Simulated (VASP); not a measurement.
# AlN in VASP: single point with PBE+D3(BJ)

Aim: the single point of AlN with PBE+D3(BJ).

Everything below comes from runs of VASP 6.6.1. Logs are shortened: lines on timing, memory, paths and dates and some standing lists are left out, and cuts for length are marked.

## Step 1: The cell of the first run

The cell holds a slab with vacuum, 4 atoms: a = 3.121 Å, b = 3.121 Å, c = 17.500 Å, α = 90.00°, β = 90.00°, γ = 120.00°.

## Step 2: Single point, PBE+D3(BJ) (layers slid over each other)

File INCAR:

```
SYSTEM = AlN
PREC     = Accurate       ! precision mode
ENCUT    = 520            ! plane-wave cutoff, eV
EDIFF    = 1E-6           ! SCF threshold, eV
ISMEAR   = 0              ! smearing method
SIGMA    = 0.05           ! smearing width, eV
LREAL    = .FALSE.        ! projectors in reciprocal space
LASPH    = .TRUE.         ! aspherical terms in the spheres
NELM     = 120            ! most SCF steps
ALGO     = Normal         ! electronic algorithm
ISIF     = 2              ! what is computed and relaxed
LWAVE    = .FALSE.        ! write WAVECAR
LCHARG   = .FALSE.        ! write CHGCAR
LDIPOL   = .TRUE.       
IDIPOL   = 3            
DIPOL    = 0.5 0.5 0.374
GGA      = PE             ! functional
IVDW     = 12             ! dispersion correction
NBANDS   = 16             ! bands
GGA_COMPAT= .FALSE.      
NELMDL   = -8
```

File KPOINTS:

```
Automatic mesh
0
G
  9 9 1
  0 0 0
```

File POSCAR:

```
AlN
1.0
    3.1214342925      0.0000000000      0.0000000000
   -1.5607171463      2.7032413935      0.0000000000
    0.0000000000      0.0000000000     17.5000000000
Al N
2 2
Direct
    0.3333333333      0.6666666667      0.2571428571
    0.6666666667      1.3333333333      0.4914285714
    0.6666666667      0.3333333333      0.2571428571
    1.0000000000      1.0000000000      0.4914285714
```

Potentials or basis: VASP PAW PBE potentials, release 64 (Al, N).

Command:

```sh
$ cat potpaw_PBE.64/Al/POTCAR potpaw_PBE.64/N/POTCAR > POTCAR
$ mpirun -np 1 vasp_std > vasp.out
```

OUTCAR:

```text
SYSTEM = AlN
   PREC = Accurate
   ENCUT = 520
   EDIFF = 1E-6
   ISMEAR = 0
   LREAL = .FALSE.
   LASPH = .TRUE.
   NELM = 120
   ISIF = 2
   GGA = PE
   IVDW = 12
   NELMDL = -8
 IVDW          = 12

 ion  position               nearest neighbor table
   1  0.333  0.667  0.257-   3 1.80   3 1.80   3 1.80
   2  0.667  0.333  0.491-   4 1.80   4 1.80   4 1.80
   3  0.667  0.333  0.257-   1 1.80   1 1.80   1 1.80
   4  0.000  0.000  0.491-   2 1.80   2 1.80   2 1.80

  LATTYP: Found a hexagonal cell.
 ALAT       =     3.1214342925
 C/A-ratio  =     5.6063970470

  Lattice vectors:

 A1 = (   3.1214342925,   0.0000000000,   0.0000000000)
 A2 = (  -1.5607171463,   2.7032413935,   0.0000000000)
 A3 = (   0.0000000000,   0.0000000000,  17.5000000000)

Analysis of symmetry for initial positions (statically):
=====================================================================
 Subroutine PRICEL returns:
 Original cell was already a primitive cell.

 Routine SETGRP: Setting up the symmetry group for a
 hexagonal supercell.

 Subroutine GETGRP returns: Found  6 space group operations
 (whereof  6 operations were pure point group operations)
 out of a pool of 24 trial point group operations.

The static configuration has the point symmetry C_3v.

Analysis of symmetry for dynamics (positions and initial velocities):
=====================================================================
 Subroutine PRICEL returns:
 Original cell was already a primitive cell.

 Routine SETGRP: Setting up the symmetry group for a
 hexagonal supercell.

 Subroutine GETGRP returns: Found  6 space group operations
 (whereof  6 operations were pure point group operations)
 out of a pool of 24 trial point group operations.

The dynamic configuration has the point symmetry C_3v.

 Subroutine INISYM returns: Found  6 space group operations
 (whereof  6 operations are pure point group operations),
 and found     1 'primitive' translations

----------------------------------------------------------------------------------------

                                     Primitive cell

  volume of cell :     147.6648

  direct lattice vectors                    reciprocal lattice vectors
     3.121434293  0.000000000  0.000000000     0.320365546  0.184963134  0.000000000
    -1.560717146  2.703241393  0.000000000     0.000000000  0.369926268  0.000000000
     0.000000000  0.000000000 17.500000000     0.000000000  0.000000000  0.057142857

  length of vectors
     3.121434293  3.121434292 17.500000000     0.369926268  0.369926268  0.057142857

  position of ions in fractional coordinates (direct lattice)
     0.333333333  0.666666667  0.257142857
     0.666666667  0.333333333  0.491428571
     0.666666667  0.333333333  0.257142857
     0.000000000  0.000000000  0.491428571

  ion indices of the primitive-cell ions
   primitive index   ion index
                 1           1
                 2           2
                 3           3
                 4           4

----------------------------------------------------------------------------------------

 KPOINTS: Automatic mesh

Automatic generation of k-mesh.
 Grid dimensions read from file:
 generate k-points for:    9    9    1

 Generating k-lattice:

  Cartesian coordinates                     Fractional coordinates (reciprocal lattice)
     0.035596172  0.020551459  0.000000000     0.111111111  0.000000000  0.000000000
     0.000000000  0.041102919  0.000000000     0.000000000  0.111111111  0.000000000
     0.000000000  0.000000000  0.057142857     0.000000000  0.000000000  1.000000000

  Length of vectors
     0.041102919  0.041102919  0.057142857

  Shift w.r.t. Gamma in fractional coordinates (k-lattice)
     0.000000000  0.000000000  0.000000000

 Subroutine IBZKPT returns following result:
 ===========================================

 Found     12 irreducible k-points:

 Following reciprocal coordinates:
            Coordinates               Weight
  0.000000  0.000000  0.000000      1.000000
  0.111111  0.000000  0.000000      6.000000
  0.222222  0.000000  0.000000      6.000000
  0.333333  0.000000  0.000000      6.000000
  0.444444  0.000000  0.000000      6.000000
  0.111111  0.111111  0.000000      6.000000
  0.222222  0.111111  0.000000     12.000000
  0.333333  0.111111  0.000000     12.000000
  0.444444  0.111111  0.000000      6.000000
  0.222222  0.222222  0.000000      6.000000
  0.333333  0.222222  0.000000     12.000000
  0.333333  0.333333  0.000000      2.000000
   k-points           NKPTS =     12   k-points in BZ     NKDIM =     12   number of bands    NBANDS=     16
   number of dos      NEDOS =    301   number of ions     NIONS =      4
   total plane-waves  NPLWV =  80640
   dimension x,y,z NGX =    24 NGY =   24 NGZ =  140
   dimension x,y,z NGXF=    48 NGYF=   48 NGZF=  280
   ions per type =               2   2
   NGX,Y,Z   is equivalent  to a cutoff of  12.78, 12.78, 13.30 a.u.
   NGXF,Y,Z  is equivalent  to a cutoff of  25.56, 25.56, 26.60 a.u.
 SYSTEM =  AlN
   PREC   = accura    normal or accurate (medium, high low for compatibility)
   ISTART =      0    job   : 0-new  1-cont  2-samecut
   ICHARG =      2    charge: 1-file 2-atom 10-const
   ISPIN  =      1    spin polarized calculation?
   LNONCOLLINEAR =      F non collinear calculations
   LSORBIT =      F    spin-orbit coupling
   LASPH  =      T    aspherical Exc in radial PAW
   ENCUT  =  520.0 eV  38.22 Ry    6.18 a.u.   5.80  5.80 32.54*2*pi/ulx,y,z
   NELM   =    120;   NELMIN=  2; NELMDL= -8     # of ELM steps
   EDIFF  = 0.1E-05   stopping-criterion for ELM
   LREAL  =      F    real-space projection
   EDIFFG = 0.1E-04   stopping-criterion for IOM
   NSW    =      0    number of steps for IOM
   IBRION =     -1    ionic relax: 0-MD 1-quasi-New 2-CG
   NFREE  =      0    steps in history (QN), initial steepest desc. (CG)
   ISIF   =      2    stress and relaxation
   ISYM   =      2    0-nonsym 1-usesym 2-fastsym
   POTIM  = 0.5000    time-step for ionic-motion
   TEBEG  =    0.0;   TEEND  =   0.0 temperature during run
   PSTRESS=    0.0 pullay stress
   NELECT =      16.0000    total number of electrons
   NUPDOWN=      -1.0000    fix difference up-down
   EMIN   =  10.00;   EMAX   =-10.00  energy-range for DOS
   EFERMI =   0.00;   METHOD = LEGACY
   ISMEAR =     0;   SIGMA  =   0.05  broadening in eV -4-tet -1-fermi 0-gaus
   EFERMI_NEDOS =   21; number of points for ismear=-14 and -15
   IALGO  =     38    algorithm
   IMIX   =      4    mixing-type and parameters
     AMIX     =   0.40;   BMIX     =  1.00
     AMIX_MAG =   1.60;   BMIX_MAG =  1.00
  volume/ion in A,a.u.               =      36.92       249.12
  Fermi-wavevector in a.u.,A,eV,Ry     =   0.780469  1.474873  8.287748  0.609132
  Thomas-Fermi vector in A             =   1.883787
   LORBIT       =      0    0 simple, 1 ext, 2 COOP (PROOUT), +10 PAW based schemes
   GGA     = PE    functional components
   LHFCALC =     F    Hartree Fock is set to
   AEXX    =    0.0000 exact exchange contribution
   IVDW    =    12    specifies the selected vdW correction
   LEPSILON=     F    determine dielectric tensor
   LRPA    =     F    only Hartree local field effects (RPA)
 non-spin polarized calculation
 Gauss-broadening in eV      SIGMA  =   0.05
  energy-cutoff  :      520.00
  volume of cell :      147.66
 maximum number of plane-waves:      4006
 NGX is ok and might be reduce to    24
   NGX = 11   NGY = 11   NGZ = 65

 dipolmoment           0.000000      0.000000     -0.000029 electrons x Angstroem

 number of electron      15.9999998 magnetization

 dipolmoment           0.000000      0.000000      0.003376 electrons x Angstroem

 Free energy of the ion-electron system (eV)
  ---------------------------------------------------
  ext. energy  EPLUGINS =         0.00000000
  ---------------------------------------------------
  free energy    TOTEN  =       -27.76573149 eV

  energy without entropy =      -27.76573149  energy(sigma->0) =      -27.76573149

 E-fermi :  -1.8385     XC(G=0):  -4.3078

 val. band max:       -2.0729322633   @ k =   0.3333   0.3333   0.0000
 cond. band min:       0.4384958815   @ k =   0.0000   0.0000   0.0000
 fundamental gap:      2.5114281447
 Fermi energy:        -1.8385376622

 k-point     1 :       0.0000    0.0000    0.0000
  band No.  band energies     occupation
      1     -15.8387      2.00000
      2     -15.7579      2.00000
      3      -4.7220      2.00000
      4      -4.0331      2.00000
      5      -2.8443      2.00000
      6      -2.8443      2.00000
[... 8 lines left out ...]
     15       6.0457      0.00000
     16       8.1434      0.00000

 k-point     2 :       0.1111    0.0000    0.0000
  band No.  band energies     occupation
      1     -15.7063      2.00000
      2     -15.6264      2.00000
      3      -4.5469      2.00000
      4      -3.8866      2.00000
      5      -3.4809      2.00000
      6      -3.4067      2.00000
[... 8 lines left out ...]
     15       6.1979      0.00000
     16       8.2623      0.00000

 k-point     3 :       0.2222    0.0000    0.0000
  band No.  band energies     occupation
      1     -15.3426      2.00000
      2     -15.2654      2.00000
      3      -4.8050      2.00000
      4      -4.7264      2.00000
      5      -4.0182      2.00000
      6      -3.4249      2.00000
[... 8 lines left out ...]
     15       6.6202      0.00000
     16       7.4600      0.00000

 k-point     4 :       0.3333    0.0000    0.0000
  band No.  band energies     occupation
      1     -14.8634      2.00000
      2     -14.7900      2.00000
      3      -6.0698      2.00000
      4      -5.9924      2.00000
      5      -3.4147      2.00000
      6      -3.3454      2.00000
[... 8 lines left out ...]
     15       6.4655      0.00000
     16       7.1539      0.00000

 k-point     5 :       0.4444    0.0000    0.0000
  band No.  band energies     occupation
      1     -14.4955      2.00000
      2     -14.4256      2.00000
      3      -6.8693      2.00000
      4      -6.7913      2.00000
      5      -3.5621      2.00000
      6      -3.4924      2.00000
[... 8 lines left out ...]
     15       7.1389      0.00000
     16       7.7117      0.00000

 k-point     6 :       0.1111    0.1111    0.0000
  band No.  band energies     occupation
      1     -15.4577      2.00000
      2     -15.3796      2.00000
      3      -4.4069      2.00000
      4      -4.3193      2.00000
      5      -4.1491      2.00000
      6      -3.5608      2.00000
[... 8 lines left out ...]
     15       6.5744      0.00000
     16       7.7841      0.00000

 k-point     7 :       0.2222    0.1111    0.0000
  band No.  band energies     occupation
      1     -15.0317      2.00000
      2     -14.9569      2.00000
      3      -5.5167      2.00000
      4      -5.4393      2.00000
      5      -3.5867      2.00000
      6      -3.5622      2.00000
[... 8 lines left out ...]
     15       6.8745      0.00000
     16       7.0671      0.00000

 k-point     8 :       0.3333    0.1111    0.0000
  band No.  band energies     occupation
      1     -14.5944      2.00000
      2     -14.5234      2.00000
      3      -6.4678      2.00000
      4      -6.3906      2.00000
      5      -3.9119      2.00000
      6      -3.8425      2.00000
[... 8 lines left out ...]
     15       6.7361      0.00000
     16       7.4999      0.00000

 k-point     9 :       0.4444    0.1111    0.0000
  band No.  band energies     occupation
      1     -14.3991      2.00000
      2     -14.3299      2.00000
      3      -6.8484      2.00000
      4      -6.7706      2.00000
      5      -4.0332      2.00000
      6      -3.9633      2.00000
[... 8 lines left out ...]
     15       7.5718      0.00000
     16       7.7905      0.00000

 k-point    10 :       0.2222    0.2222    0.0000
  band No.  band energies     occupation
      1     -14.6365      2.00000
      2     -14.5648      2.00000
      3      -6.1041      2.00000
      4      -6.0279      2.00000
      5      -4.3401      2.00000
      6      -4.2713      2.00000
[... 8 lines left out ...]
     15       6.9187      0.00000
     16       7.1133      0.00000

 k-point    11 :       0.3333    0.2222    0.0000
  band No.  band energies     occupation
      1     -14.3470      2.00000
      2     -14.2778      2.00000
      3      -6.4262      2.00000
      4      -6.3499      2.00000
      5      -4.9041      2.00000
      6      -4.8332      2.00000
[... 8 lines left out ...]
     15       7.0067      0.00000
     16       7.7394      0.00000

 k-point    12 :       0.3333    0.3333    0.0000
  band No.  band energies     occupation
      1     -14.2468      2.00000
      2     -14.1781      2.00000
      3      -5.9731      2.00000
      4      -5.9025      2.00000
      5      -5.7439      2.00000
      6      -5.6771      2.00000
[... 8 lines left out ...]
     15       7.0128      0.00000
     16       7.8186      0.00000

------------------------ aborting loop because EDIFF is reached ----------------------------------------

 vacuum level on the upper side and lower side of the slab       (xc-potential included)        -0.103        -0.163

 Edisp (eV)   -0.48526

 E8    (eV) :    -0.1937

  FORCE on cell =-STRESS in cart. coord.  units (eV):
  Direction    XX          YY          ZZ          XY          YZ          ZX
  --------------------------------------------------------------------------------------
  -------------------------------------------------------------------------------------
  Total      -0.08967    -0.08967    -0.55065     0.00000     0.00000     0.00000
  in kB      -0.97290    -0.97290    -5.97463     0.00000     0.00000     0.00000
  external pressure =       -2.64 kB  Pullay stress =        0.00 kB

 VOLUME and BASIS-vectors are now :
 -----------------------------------------------------------------------------
  energy-cutoff  :      520.00
  volume of cell :      147.66
      direct lattice vectors                 reciprocal lattice vectors
     3.121434293  0.000000000  0.000000000     0.320365546  0.184963134  0.000000000
    -1.560717146  2.703241393  0.000000000     0.000000000  0.369926268  0.000000000
     0.000000000  0.000000000 17.500000000     0.000000000  0.000000000  0.057142857

 POSITION                                       TOTAL-FORCE (eV/Angst)
 -----------------------------------------------------------------------------------
     -0.00000      1.80216      4.50000         0.000000     -0.000000      0.122736
      1.56072      0.90108      8.60000        -0.000000      0.000000     -0.133944
      1.56072      0.90108      4.50000        -0.000000      0.000000      0.003808
      0.00000      0.00000      8.60000         0.000000     -0.000000      0.007400
 -----------------------------------------------------------------------------------
    total drift:                               -0.000001      0.000001     -0.000083

  FREE ENERGIE OF THE ION-ELECTRON SYSTEM (eV)
  ---------------------------------------------------
  free  energy   TOTEN  =       -28.2509964803 eV

  energy  without entropy=      -28.2509964803  energy(sigma->0) =      -28.25099648

 vacuum level on the upper side and lower side of the slab         3.173         3.151
```

It took 42 s on 1 thread of Intel Xeon (Emerald Rapids), shared host; peak memory 0.27 GiB.

What came out:

```yaml
Free_energy: -28.2510 eV
Largest_force: 0.134 eV/Å
Band_gap_on_the_k_mesh: 2.51 eV (least direct gap 3.22 eV)
Dispersion_energy_per_atom: -0.121 eV
```

Forces in eV/Å, atoms in the order of the input:
```
Al   0.000  0.000  0.123
Al   0.000  0.000 -0.134
N    0.000  0.000  0.004
N    0.000  0.000  0.007
```

Levels at points of the mesh, in eV from the valence-band top:
| k point | band 6 | band 7 | band 8 | band 9 | band 10 | band 11 |
| --- | --- | --- | --- | --- | --- | --- |
| (0.00, 0.00, 0.00) | -0.77 | -0.70 | -0.70 | 2.51 | 3.72 | 4.97 |

Caveat: the cell differs from its parent crystal (layers slid over each other).
